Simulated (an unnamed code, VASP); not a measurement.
# Two plane-wave programs on BaTe

```
Ba Te
1.0
     4.99507    0.00000    0.00000
    -2.49753    4.32585    0.00000
     0.00000    0.00000   16.31376
Ba Te
4 4
Direct
  0.00000 0.00000 0.00000
  0.33333 0.66667 0.25000
  0.00000 0.00000 0.50000
  0.66667 0.33333 0.75000
  0.66667 0.33333 0.12500
  0.66667 0.33333 0.37500
  0.33333 0.66667 0.62500
  0.33333 0.66667 0.87500
```

Alike in both runs: task relaxation of cell and atoms; functional PBE; k mesh 6 × 6 × 3; occupations gaussian, width 0.02 eV; no spin polarisation.

|  | VASP | unnamed code |
| --- | --- | --- |
| version | VASP 6.6.1 | unnamed code |
| potentials or method | VASP PAW PBE potentials, release 64 (Ba_sv, Te) | scalar-relativistic, plane waves, PAW |
| plane-wave cutoff (eV) | 600 | 420 |
| valence electrons in the cell | 64 | 104 |

|  | VASP | unnamed code | unnamed code less VASP |
| --- | --- | --- | --- |
| gap on the k mesh at the Fermi level, each at its own relaxed structure (eV) | 1.45 | 1.51 | +0.051 |
| relaxed volume (Å³/atom) | 44.46 | 43.98 | -0.485 |

VASP's potentials hold 64 valence electrons a cell and the unnamed code's 104, so a difference there can come from the potentials and not from the codes.

Spin-orbit coupling is off throughout.

Cost of the runs:

|  | VASP | unnamed code |
| --- | --- | --- |
| wall time | not given | 62 s |
| run on | 2 cores (one MPI rank each) | 1 thread |
| processor | Intel Xeon Platinum 8259CL (Skylake/Cascade Lake) | Intel Xeon Platinum 8488C (Sapphire Rapids) |
| launch command | `mpirun -np 2 vasp_std > vasp.out` | `dft run input.yaml --threads 1 --pin off --max-ram 2560MiB --backend cpu --events-out ev --progress --plain --runs-dir out` |

Each run was timed once on a shared host, so it is rough. The unnamed code's time covers its whole relaxation, of 4 steps. The unnamed code was a development build. These times show the scale of the cost.
